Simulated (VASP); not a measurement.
# SiO2 (Ama2) in VASP: further runs

Runs on SiO2. Level: LDA. Tasks: single point.

Program: VASP 6.6.1. These are calculated values, not measurements. Logs are shortened: lines on timing, memory, paths and dates and some standing lists are left out, and cuts for length are marked.

**1. The cell of the first run**

It takes space group Ama2 (No. 40, orthorhombic). The conventional cell has a = 7.755 Å, b = 8.186 Å, c = 4.330 Å, α = 90.00°, β = 90.00°, γ = 90.00°. Within 2.1 Å of Si (site symmetry 1) lie 4 O at 1.60 to 1.61 Å. O (site symmetry 2) has 2 Si at 1.61 Å within 2.1 Å. O (site symmetry 1) has 2 Si at 1.60 Å within 2.1 Å. O (site symmetry m) has 2 Si at 1.60 Å within 2.1 Å.

**2. Single point, LDA**

INCAR

```
SYSTEM = SiO2
  ALGO = Normal
  EDIFF = 1E-6
  ENCUT = 600
  GGA_COMPAT = .False.
  ISIF = 2
  ISMEAR = 0
  LASPH = .True.
  LCHARG = .True.
  LELF = .True.
  LREAL = .False.
  LVHAR = .True.
  LWAVE = .False.
  NBANDS = 44
  NELM = 120
  PREC = Accurate
  SIGMA = 0.02
```

KPOINTS

```
k-points
0
Gamma
  4 6 6
  0 0 0
```

POSCAR

```
SiO2
1.0
    7.7550883246      0.0000000000      0.0000000000
    0.0000000000      4.0931823816      2.1651414808
    0.0000000000     -4.0931823816      2.1651414808
Si O
4 8
Direct
    0.9351513671      0.6630941734      0.3462496092
    0.4351513671      0.3462496092      0.6630941734
    0.5648486329      0.6630941734      0.3462496092
    0.0648486329      0.3462496092      0.6630941734
    0.0000000000      0.6906040200      0.6906040200
    0.5746157470      0.0484882545      0.4310730223
    0.2500000000      0.2132723450      0.4817144859
    0.4253842530      0.4310730223      0.0484882545
    0.7500000000      0.4817144859      0.2132723450
    0.0746157470      0.4310730223      0.0484882545
    0.5000000000      0.6906040200      0.6906040200
    0.9253842530      0.0484882545      0.4310730223
```

Potentials or basis: VASP PAW LDA potentials, release 64 (Si, O).

Started as:

```console
> cat potpaw_LDA.64/Si/POTCAR potpaw_LDA.64/O/POTCAR > POTCAR
> mpirun -np 1 vasp_std > vasp.out
```

OUTCAR:

```text
SYSTEM = SiO2
   EDIFF = 1E-6
   ENCUT = 600
   ISIF = 2
   ISMEAR = 0
   LASPH = .True.
   LREAL = .False.
   NELM = 120
   PREC = Accurate

 ion  position               nearest neighbor table
   1  0.935  0.663  0.346-  12 1.60  10 1.60   9 1.60   5 1.61   4 2.78   4 2.82   4 2.82   3 2.87

   2  0.435  0.346  0.663-   8 1.60   6 1.60   7 1.60  11 1.61   3 2.78   3 2.82   3 2.82   4 2.87

   3  0.565  0.663  0.346-   6 1.60   8 1.60   9 1.60  11 1.61   2 2.78   2 2.82   2 2.82   1 2.87

   4  0.065  0.346  0.663-  10 1.60  12 1.60   7 1.60   5 1.61   1 2.78   1 2.82   1 2.82   2 2.87

   5  0.000  0.691  0.691-   1 1.61   4 1.61
   6  0.575  0.048  0.431-   3 1.60   2 1.60
   7  0.250  0.213  0.482-   2 1.60   4 1.60
   8  0.425  0.431  0.048-   2 1.60   3 1.60
   9  0.750  0.482  0.213-   1 1.60   3 1.60
  10  0.075  0.431  0.048-   4 1.60   1 1.60
  11  0.500  0.691  0.691-   2 1.61   3 1.61
  12  0.925  0.048  0.431-   1 1.60   4 1.60

  LATTYP: Found a base centered orthorhombic cell.
 ALAT       =     4.3302829616
 B/A-ratio  =     1.8904918768
 C/A-ratio  =     1.7908964364

  Lattice vectors:

 A1 = (   0.0000000000,   4.0931823816,   2.1651414808)
 A2 = (   0.0000000000,  -4.0931823816,   2.1651414808)
 A3 = (   7.7550883246,   0.0000000000,   0.0000000000)

Analysis of symmetry for initial positions (statically):
=====================================================================
 Subroutine PRICEL returns:
 Original cell was already a primitive cell.

 Routine SETGRP: Setting up the symmetry group for a
 base centered orthorhombic supercell.

 Subroutine GETGRP returns: Found  4 space group operations
 (whereof  2 operations were pure point group operations)
 out of a pool of  8 trial point group operations.

The static configuration has the point symmetry C_2 .
 The point group associated with its full space group is C_2v.

Analysis of symmetry for dynamics (positions and initial velocities):
=====================================================================
 Subroutine PRICEL returns:
 Original cell was already a primitive cell.

 Routine SETGRP: Setting up the symmetry group for a
 base centered orthorhombic supercell.

 Subroutine GETGRP returns: Found  4 space group operations
 (whereof  2 operations were pure point group operations)
 out of a pool of  8 trial point group operations.

The dynamic configuration has the point symmetry C_2 .
 The point group associated with its full space group is C_2v.

 Subroutine INISYM returns: Found  4 space group operations
 (whereof  2 operations are pure point group operations),
 and found     1 'primitive' translations

----------------------------------------------------------------------------------------

                                     Primitive cell

  volume of cell :     137.4561

  direct lattice vectors                    reciprocal lattice vectors
     7.755088325  0.000000000  0.000000000     0.128947596  0.000000000  0.000000000
     0.000000000  4.093182382  2.165141481     0.000000000  0.122154342  0.230931791
     0.000000000 -4.093182382  2.165141481     0.000000000 -0.122154342  0.230931791

  length of vectors
     7.755088325  4.630548525  4.630548525     0.128947596  0.261249259  0.261249259

  position of ions in fractional coordinates (direct lattice)
     0.935151367  0.663094173  0.346249609
     0.435151367  0.346249609  0.663094173
     0.564848633  0.663094173  0.346249609
     0.064848633  0.346249609  0.663094173
     0.000000000  0.690604020  0.690604020
     0.574615747  0.048488255  0.431073022
     0.250000000  0.213272345  0.481714486
     0.425384253  0.431073022  0.048488255
     0.750000000  0.481714486  0.213272345
     0.074615747  0.431073022  0.048488255
     0.500000000  0.690604020  0.690604020
     0.925384253  0.048488255  0.431073022

  ion indices of the primitive-cell ions
   primitive index   ion index
                 1           1
                 2           2
                 3           3
                 4           4
                 5           5
                 6           6
                 7           7
                 8           8
                 9           9
                10          10
                11          11
                12          12

----------------------------------------------------------------------------------------

 KPOINTS: k-points

Automatic generation of k-mesh.
 Grid dimensions read from file:
 generate k-points for:    4    6    6

 Generating k-lattice:

  Cartesian coordinates                     Fractional coordinates (reciprocal lattice)
     0.032236899  0.000000000  0.000000000     0.250000000  0.000000000  0.000000000
     0.000000000  0.020359057  0.038488632     0.000000000  0.166666667  0.000000000
     0.000000000 -0.020359057  0.038488632     0.000000000  0.000000000  0.166666667

  Length of vectors
     0.032236899  0.043541543  0.043541543

  Shift w.r.t. Gamma in fractional coordinates (k-lattice)
     0.000000000  0.000000000  0.000000000

 Subroutine IBZKPT returns following result:
 ===========================================

 Found     39 irreducible k-points:

 Following reciprocal coordinates:
            Coordinates               Weight
  0.000000  0.000000  0.000000      1.000000
  0.250000  0.000000  0.000000      2.000000
  0.500000  0.000000  0.000000      1.000000
  0.000000  0.166667 -0.000000      4.000000
  0.250000  0.166667 -0.000000      8.000000
  0.500000  0.166667 -0.000000      4.000000
[... 16 lines left out ...]
  0.250000 -0.333333  0.166667      8.000000
  0.500000 -0.333333  0.166667      4.000000
 [... further k-points ...]
   k-points           NKPTS =     39   k-points in BZ     NKDIM =     39   number of bands    NBANDS=     44
   number of dos      NEDOS =    301   number of ions     NIONS =     12
   total plane-waves  NPLWV = 102400
   dimension x,y,z NGX =    64 NGY =   40 NGZ =   40
   dimension x,y,z NGXF=   128 NGYF=   80 NGZF=   80
   ions per type =               4   8
   NGX,Y,Z   is equivalent  to a cutoff of  13.72, 14.36, 14.36 a.u.
   NGXF,Y,Z  is equivalent  to a cutoff of  27.44, 28.72, 28.72 a.u.
 SYSTEM =  SiO2
   PREC   = accura    normal or accurate (medium, high low for compatibility)
   ISTART =      0    job   : 0-new  1-cont  2-samecut
   ICHARG =      2    charge: 1-file 2-atom 10-const
   ISPIN  =      1    spin polarized calculation?
   LNONCOLLINEAR =      F non collinear calculations
   LSORBIT =      F    spin-orbit coupling
   LASPH  =      T    aspherical Exc in radial PAW
   ENCUT  =  600.0 eV  44.10 Ry    6.64 a.u.  15.49  9.25  9.25*2*pi/ulx,y,z
   NELM   =    120;   NELMIN=  2; NELMDL= -5     # of ELM steps
   EDIFF  = 0.1E-05   stopping-criterion for ELM
   LREAL  =      F    real-space projection
   EDIFFG = 0.1E-04   stopping-criterion for IOM
   NSW    =      0    number of steps for IOM
   IBRION =     -1    ionic relax: 0-MD 1-quasi-New 2-CG
   NFREE  =      0    steps in history (QN), initial steepest desc. (CG)
   ISIF   =      2    stress and relaxation
   ISYM   =      2    0-nonsym 1-usesym 2-fastsym
   POTIM  = 0.5000    time-step for ionic-motion
   TEBEG  =    0.0;   TEEND  =   0.0 temperature during run
   PSTRESS=    0.0 pullay stress
   NELECT =      64.0000    total number of electrons
   NUPDOWN=      -1.0000    fix difference up-down
   EMIN   =  10.00;   EMAX   =-10.00  energy-range for DOS
   EFERMI =   0.00;   METHOD = LEGACY
   ISMEAR =     0;   SIGMA  =   0.02  broadening in eV -4-tet -1-fermi 0-gaus
   EFERMI_NEDOS =   21; number of points for ismear=-14 and -15
   IALGO  =     38    algorithm
   IMIX   =      4    mixing-type and parameters
     AMIX     =   0.40;   BMIX     =  1.00
     AMIX_MAG =   1.60;   BMIX_MAG =  1.00
  volume/ion in A,a.u.               =      11.45        77.30
  Fermi-wavevector in a.u.,A,eV,Ry     =   1.268859  2.397796 21.905431  1.610004
  Thomas-Fermi vector in A             =   2.401932
   LORBIT       =      0    0 simple, 1 ext, 2 COOP (PROOUT), +10 PAW based schemes
   GGA     = CA    functional components
   LHFCALC =     F    Hartree Fock is set to
   AEXX    =    0.0000 exact exchange contribution
   IVDW    =     0    specifies the selected vdW correction
   LEPSILON=     F    determine dielectric tensor
   LRPA    =     F    only Hartree local field effects (RPA)
 non-spin polarized calculation
 Gauss-broadening in eV      SIGMA  =   0.02
  energy-cutoff  :      600.00
  volume of cell :      137.46
 maximum number of plane-waves:      4624
 NGX is ok and might be reduce to    64
   NGX = 31   NGY = 19   NGZ = 19

 number of electron      63.9999999 magnetization

 Free energy of the ion-electron system (eV)
  ---------------------------------------------------
  ext. energy  EPLUGINS =         0.00000000
  ---------------------------------------------------
  free energy    TOTEN  =      -102.66964766 eV

  energy without entropy =     -102.66964766  energy(sigma->0) =     -102.66964766

 E-fermi :   1.5192     XC(G=0): -10.2584

 val. band max:        1.3576631039   @ k =   0.0000   0.5000   0.5000
 cond. band min:       7.5842231859   @ k =   0.0000   0.0000   0.0000
 fundamental gap:      6.2265600820
 Fermi energy:         1.5192009953

 k-point     1 :       0.0000    0.0000    0.0000
  band No.  band energies     occupation
      1     -18.0814      2.00000
      2     -17.5040      2.00000
      3     -16.3386      2.00000
      4     -15.6027      2.00000
      5     -15.5475      2.00000
      6     -15.4182      2.00000
[... 36 lines left out ...]
     43      14.4389      0.00000
     44      14.6117      0.00000
[... 1040 lines left out ...]
      4     -16.1391      2.00000
      5     -15.6194      2.00000
      6     -15.6095      2.00000
[... 36 lines left out ...]
     43      13.9550      0.00000
     44      14.0847      0.00000

 [... further k-points ...]

------------------------ aborting loop because EDIFF is reached ----------------------------------------

  FORCE on cell =-STRESS in cart. coord.  units (eV):
  Direction    XX          YY          ZZ          XY          YZ          ZX
  --------------------------------------------------------------------------------------
  -------------------------------------------------------------------------------------
  Total        9.1242786      9.1519760      9.0301410      0.0000000      0.0000000      0.0000000
  in kB      106.3518379    106.6746770    105.2545781      0.0000000      0.0000000      0.0000000
  external PRESSURE =     106.0936977 kB  Pullay stress =       0.0000000 kB

 VOLUME and BASIS-vectors are now :
 -----------------------------------------------------------------------------
  energy-cutoff  :      600.00
  volume of cell :      137.46
      direct lattice vectors                 reciprocal lattice vectors
     7.755088325  0.000000000  0.000000000     0.128947596  0.000000000  0.000000000
     0.000000000  4.093182382  2.165141481     0.000000000  0.122154342  0.230931791
     0.000000000 -4.093182382  2.165141481     0.000000000 -0.122154342  0.230931791

 POSITION                                       TOTAL-FORCE (eV/Angst)
 -----------------------------------------------------------------------------------
      7.25218      1.29690      2.18537        -0.012488     -0.007236     -0.007198
      3.37464     -1.29690      2.18537        -0.012488      0.007236     -0.007198
      4.38045      1.29690      2.18537         0.012488     -0.007236     -0.007198
      0.50291     -1.29690      2.18537         0.012488      0.007236     -0.007198
      0.00000      0.00000      2.99051         0.000000      0.000000      0.068463
      4.45620     -1.56599      1.03832         0.045239      0.035548     -0.004414
      1.93877     -1.09878      1.50474         0.000000      0.015145     -0.045240
      3.29889      1.56599      1.03832        -0.045239     -0.035548     -0.004414
      5.81632      1.09878      1.50474         0.000000     -0.015145     -0.045240
      0.57865      1.56599      1.03832         0.045239     -0.035548     -0.004414
      3.87754      0.00000      2.99051         0.000000      0.000000      0.068463
      7.17644     -1.56599      1.03832        -0.045239      0.035548     -0.004414
 -----------------------------------------------------------------------------------
    total drift:                                0.000000     -0.000000      0.000079

  FREE ENERGIE OF THE ION-ELECTRON SYSTEM (eV)
  ---------------------------------------------------
  free  energy   TOTEN  =      -102.6696476636 eV

  energy  without entropy=     -102.6696476636  energy(sigma->0) =     -102.66964766
```

Run time: 4.2 min. Hardware: 1 thread of Oxide Virtual Turin-like, shared host; peak memory 0.32 GiB.

What came out:

- Free energy: -102.6696 eV
- Pressure: 10.6 GPa
- Largest force: 0.068 eV/Å
- Band gap on the k mesh: 6.23 eV (least direct gap 6.41 eV)

Forces on the atoms (eV/Å):
```
Si  -0.012 -0.007 -0.007
Si  -0.012  0.007 -0.007
Si   0.012 -0.007 -0.007
Si   0.012  0.007 -0.007
O    0.000  0.000  0.068
O    0.045  0.036 -0.004
O    0.000  0.015 -0.045
O   -0.045 -0.036 -0.004
O    0.000 -0.015 -0.045
O    0.045 -0.036 -0.004
O    0.000  0.000  0.068
O   -0.045  0.036 -0.004
```

Stress tensor (GPa, compression positive):
```
10.64  0.00  0.00
 0.00 10.67  0.00
 0.00  0.00 10.53
```

Levels at points of the mesh, in eV from the valence-band top:
```
           k point  band 29  band 30  band 31  band 32  band 33  band 34  band 35  band 36
(0.00, 0.00, 0.00)    -0.64    -0.21    -0.21    -0.19     6.23     8.61     8.88     9.28
(0.50, 0.00, 0.00)    -0.56    -0.56    -0.06    -0.06     7.30     7.30     8.73     8.73
(0.00, 0.50, 0.00)    -0.39    -0.34    -0.22    -0.14     8.60     9.26    10.01    10.06
(0.50, 0.50, 0.00)    -0.45    -0.33    -0.29    -0.07     9.01     9.31     9.70     9.91
(0.00, 0.50, 0.50)    -0.50    -0.39    -0.30     0.00     8.37     8.70     8.83     9.21
(0.50, 0.50, 0.50)    -0.31    -0.31    -0.15    -0.15     8.64     8.64     8.98     8.98
```

Caveat: the cell stands under pressure.

**3. Single point, LDA**

INCAR

```
SYSTEM = SiO2
  PREC = Accurate
  ENCUT = 600
  EDIFF = 1E-6
  ISMEAR = 0
  SIGMA = 0.02
  LREAL = .FALSE.
  LASPH = .TRUE.
  NELM = 120
  ALGO = Normal
  ISIF = 2
  LWAVE = .FALSE.
  LCHARG = .FALSE.
  GGA = CA
  NBANDS = 44
  GGA_COMPAT = .FALSE.
```

KPOINTS

```
Automatic mesh
0
G
  4 6 6
  0 0 0
```

POSCAR is that of step 2.

Potentials or basis: VASP PAW LDA potentials, release 64 (Si, O).

Started as:

```console
> cat potpaw_LDA.64/Si/POTCAR potpaw_LDA.64/O/POTCAR > POTCAR
> mpirun -np 1 vasp_std > vasp.out
```

Wall time 3.8 min (1 thread of Oxide Virtual Turin-like, shared host); peak memory 0.33 GiB.

The run converged. Its results:

| Property | Result |
| --- | --- |
| Free energy | -102.6696 eV |
| Pressure | 10.6 GPa |
| Largest force | 0.068 eV/Å |
| Band gap on the k mesh | 6.23 eV (least direct gap 6.41 eV) |

Forces on the atoms (eV/Å):
```
Si  -0.012 -0.007 -0.007
Si  -0.012  0.007 -0.007
Si   0.012 -0.007 -0.007
Si   0.012  0.007 -0.007
O    0.000  0.000  0.068
O    0.045  0.036 -0.004
O    0.000  0.015 -0.045
O   -0.045 -0.036 -0.004
O    0.000 -0.015 -0.045
O    0.045 -0.036 -0.004
O    0.000  0.000  0.068
O   -0.045  0.036 -0.004
```

Stress tensor (GPa, compression positive):
```
10.64  0.00  0.00
 0.00 10.67  0.00
 0.00  0.00 10.53
```

Levels at points of the mesh, in eV from the valence-band top:
```csv
k point,band 29,band 30,band 31,band 32,band 33,band 34,band 35,band 36
"(0.00, 0.00, 0.00)",-0.64,-0.21,-0.21,-0.19,6.23,8.61,8.88,9.28
"(0.50, 0.00, 0.00)",-0.56,-0.56,-0.06,-0.06,7.30,7.30,8.73,8.73
"(0.00, 0.50, 0.00)",-0.39,-0.34,-0.22,-0.14,8.60,9.26,10.01,10.06
"(0.50, 0.50, 0.00)",-0.45,-0.33,-0.29,-0.07,9.01,9.31,9.70,9.91
"(0.00, 0.50, 0.50)",-0.50,-0.39,-0.30,0.00,8.37,8.70,8.83,9.21
"(0.50, 0.50, 0.50)",-0.31,-0.31,-0.15,-0.15,8.64,8.64,8.98,8.98
```

Caveat: the cell stands under pressure. A k mesh can miss the band edges.
